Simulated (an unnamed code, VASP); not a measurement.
B6As in VASP and in the unnamed code

INCAR

```
ALGO = Normal ; EDIFF = 1E-6
EDIFFG = -0.005 ; ENCUT = 600
IBRION = 2 ; ISIF = 3
ISMEAR = 0 ; LASPH = True
LCHARG = False ; LREAL = False
LWAVE = False ; NELM = 80
NSW = 100 ; PREC = Accurate
SIGMA = 0.02
```

KPOINTS

```
k-points
0
Gamma
  6 6 6
```

File POSCAR:

```
B6As
1.0
    3.0684222178      1.7715543935      3.9649353976
   -3.0684222178      1.7715543935      3.9649353976
    0.0000000000     -3.5431087869      3.9649353976
B As
12 2
Direct
    0.0152897200      0.0152897200      0.3248784800
    0.0152897200      0.3248784800      0.0152897200
    0.8218557000      0.2724864900      0.8218557000
    0.8218557000      0.8218557000      0.2724864900
    0.2724864900      0.8218557000      0.8218557000
    0.7275135100      0.1781443000      0.1781443000
    0.1781443000      0.7275135100      0.1781443000
    0.1781443000      0.1781443000      0.7275135100
    0.9847102800      0.6751215200      0.9847102800
    0.9847102800      0.9847102800      0.6751215200
    0.6751215200      0.9847102800      0.9847102800
    0.3248784800      0.0152897200      0.0152897200
    0.6005523500      0.6005523500      0.6005523500
    0.3994476500      0.3994476500      0.3994476500
```

Input for the unnamed code:

```yaml
crystal:
  lattice:
    - [3.0684222178, 1.7715543935, 3.9649353976]
    - [-3.0684222178, 1.7715543935, 3.9649353976]
    - [0.0, -3.5431087869, 3.9649353976]
  atoms:
    - { symbol: B, position: [0.01528972, 0.01528972, 0.32487848] }
    - { symbol: B, position: [0.01528972, 0.32487848, 0.01528972] }
    - { symbol: B, position: [0.8218557, 0.27248649, 0.8218557] }
    - { symbol: B, position: [0.8218557, 0.8218557, 0.27248649] }
    - { symbol: B, position: [0.27248649, 0.8218557, 0.8218557] }
    - { symbol: B, position: [0.72751351, 0.1781443, 0.1781443] }
    - { symbol: B, position: [0.1781443, 0.72751351, 0.1781443] }
    - { symbol: B, position: [0.1781443, 0.1781443, 0.72751351] }
    - { symbol: B, position: [0.98471028, 0.67512152, 0.98471028] }
    - { symbol: B, position: [0.98471028, 0.98471028, 0.67512152] }
    - { symbol: B, position: [0.67512152, 0.98471028, 0.98471028] }
    - { symbol: B, position: [0.32487848, 0.01528972, 0.01528972] }
    - { symbol: As, position: [0.60055235, 0.60055235, 0.60055235] }
    - { symbol: As, position: [0.39944765, 0.39944765, 0.39944765] }
basis:
  ecutwfc: 420
kpoints:
  mp_grid: { grid: [6, 6, 6] }
hamiltonian:
  xc: lda
scf:
  occupations: { method: gaussian, width: 0.02 }
output:
  forces: true
  stress: true
  eigenvalues: true
  write_density: true
  write_potential: true
  elf: true
  volumetric_format: npy
relax:
  adjacent_minimum: "off"
  f_tol: 0.005
  max_steps: 80
  cell: { stress_tol: 0.05 }
```

Alike in both runs: task relaxation of cell and atoms; functional LDA; k mesh 6 × 6 × 6; occupations gaussian, width 0.02 eV; no spin polarisation.

|  | VASP | unnamed code |
| --- | --- | --- |
| version | VASP 6.6.1 | unnamed code |
| potentials or method | VASP PAW LDA potentials, release 64 (B, As) | scalar-relativistic, plane waves, PAW |
| plane-wave cutoff (eV) | 600 | 420 |
| valence electrons in the cell | 46 | 66 |

The unnamed code gave:

```
gap on the k mesh at the Fermi level, each at its own relaxed structure (eV)  : 2.66
relaxed volume (Å³/atom)                                                      : 8.95
relaxed length of the cell vector where the two differ most in proportion (Å) : 5.258
```

Task: Which values does VASP return?

Result: gap on the k mesh at the Fermi level, each at its own relaxed structure (eV): 2.67; relaxed volume (Å³/atom): 8.98; relaxed length of the cell vector where the two differ most in proportion (Å): 5.263.

LDA's correlation is that of Perdew and Zunger in VASP and of Perdew and Wang (1992) in the unnamed code. VASP's potentials hold 46 valence electrons a cell and the unnamed code's 66, so a difference there can come from the potentials and not from the codes.

Time and hardware:

- unnamed code: 71 s of wall time on 4 threads of an AMD EPYC (Zen 3), started by `dft run input.yaml --threads 4 --pin off --max-ram 12288MiB --backend cpu --events-out ev --progress --plain --runs-dir out`.

Each time is that of a single run on a shared host, so it is rough. The unnamed code's time covers its whole relaxation, of 8 steps. The unnamed code was a development build. These times show the scale of the cost.
